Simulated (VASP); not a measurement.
Write the native input for VASP 6.6.1 that does the following.

| Quantity | Value |
| --- | --- |
| Task | relaxation of cell and atoms |
| Functional | PBE |
| Potentials or basis | VASP PAW PBE potentials, release 64 (Se) |
| Cutoff | 500 eV |
| k mesh | 3 × 3 × 4 |
| Occupations | gaussian, width 0.1 eV |
| Spin | no spin polarisation |
| Dipole correction | no |
| Further INCAR settings | ALGO = Normal; EDIFF = 1e-07; IBRION = 2; EDIFFG = -0.04; NSW = 90; ISIF = 3 |

The structure of Se lies in POSCAR:

```
Se
1.0
    6.0645918500      0.0000000000      0.0000000000
   -3.0322959300      5.2520906100      0.0000000000
    0.0000000000      0.0000000000      5.0661529800
Se
6
Direct
    0.0000000000      0.0000000000      0.0000000000
    0.5000000000      0.0000000000      0.5000000000
    0.5000000000      0.5000000000      0.5000000000
    0.0000000000      0.5000000000      0.5000000000
    0.3333333300      0.6666666700      0.0000000000
    0.6666666700      0.3333333300      0.0000000000
```

This isn't the form of Se at room conditions, which is trigonal, of chains.

These files were run (other wordings do the same):

INCAR

```
SYSTEM = Se
PREC = Accurate
ENCUT = 500
EDIFF = 1E-7
ISMEAR = 0
SIGMA = 0.1
LREAL = .FALSE.
LASPH = .TRUE.
NELM = 120
ALGO = Normal
ISIF = 3
LWAVE = .FALSE.
LCHARG = .FALSE.
GGA = PE
IBRION = 2
NSW = 90
EDIFFG = -0.04
GGA_COMPAT = .FALSE.
NELMIN = 4
```

KPOINTS

```
Automatic mesh
0
G
  3 3 4
  0 0 0
```

Potentials or basis: VASP PAW PBE potentials, release 64 (Se).

Launch:

```bash
$ cat potpaw_PBE.64/Se/POTCAR > POTCAR
$ mpirun -np 1 vasp_std > vasp.out
```

It gave:

```yaml
Relaxed_volume: 23.27 Å³/atom
Relaxed_cell: a = 6.124 Å, b = 6.124 Å, c = 4.299 Å, α = 90.00°, β = 90.00°, γ = 120.00°
Space_group_after_relaxing_to_0.1_Å: P6/mmm (No. 191)
Energy_gained_by_relaxing: 157.4 meV/atom
Ionic_steps: 7
Pressure_after_relaxing: 0.0 GPa
Band_gap_on_the_k_mesh: zero (bands 18 and 19 overlap by 0.69 eV)
```

Caveat: the k points lie up to 0.39 Å⁻¹ apart in the final cell, too coarse for converged energies and pressures of a metal; a cell axis changed by over 15 % at a fixed basis, so the end point is rough.

Run time: 8.1 min on 1 thread of Intel Xeon 8259CL (shared host), peak memory 0.3 GiB.
